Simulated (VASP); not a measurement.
Runs of VASP 6.6.1 on GaAs. The structure is that of space group F-43m (No. 216), or close to it. The cells are those of the table. 

| cell | k mesh | smearing | gap on the mesh (eV) | pressure (GPa) |
| --- | --- | --- | --- | --- |
| a = 4.144 Å, angles 60.0°, 2 atoms | 12 × 12 × 12 | gaussian 0.02 eV | none | -3.0 |
| a = 4.064 Å, angles 60.0°, 2 atoms | 10 × 10 × 10 | gaussian 0.01 eV | 0.16 | 0.1 |
| a = 4.023 Å, angles 60.0°, 2 atoms | 12 × 12 × 12 | gaussian 0.02 eV | 0.38 | 2.1 |
| a = 4.182 Å, angles 60.0°, 2 atoms | 12 × 12 × 12 | gaussian 0.02 eV | none | -4.2 |
| a = 4.064 Å, angles 60.0°, 2 atoms | 12 × 12 × 12 | gaussian 0.02 eV | 0.16 | 0.1 |
| a = 3.938 Å, angles 60.0°, 2 atoms | 12 × 12 × 12 | gaussian 0.02 eV | (a) | 7.3 |
| a = 3.981 Å, angles 60.0°, 2 atoms | 12 × 12 × 12 | gaussian 0.02 eV | 0.62 | 4.5 |
| a = 4.104 Å, angles 60.0°, 2 atoms | 12 × 12 × 12 | gaussian 0.02 eV | none | (b) |

Alike in all rows: task single point; level PBE; potentials or basis VASP PAW PBE potentials, release 64 (Ga_d, As); no spin polarisation; cutoff (eV) 500.

Question: Estimate the missing entries.

Answer: (a) 0.87; (b) -1.6.

Caveats: semilocal functionals underestimate gaps, and a narrow one can read as zero (at least some runs); the cell stands under pressure (at least some runs); the cell stands under tension (at least some runs).

A k mesh can miss the band edges, and the runs leave out spin-orbit coupling on As, Ga.

A gap of «none» marks levels without a gap at the run's occupations.

Timing: 8 timed runs behind this (PBE single point; inputs of 2 atoms) needed 20 to 59 s of wall time each (median 38 s), on one MPI rank of Intel Xeon (Emerald Rapids) or Intel Xeon 8481C. Launch command: `mpirun -np 1 vasp_std > vasp.out`. The hosts were shared with other jobs.
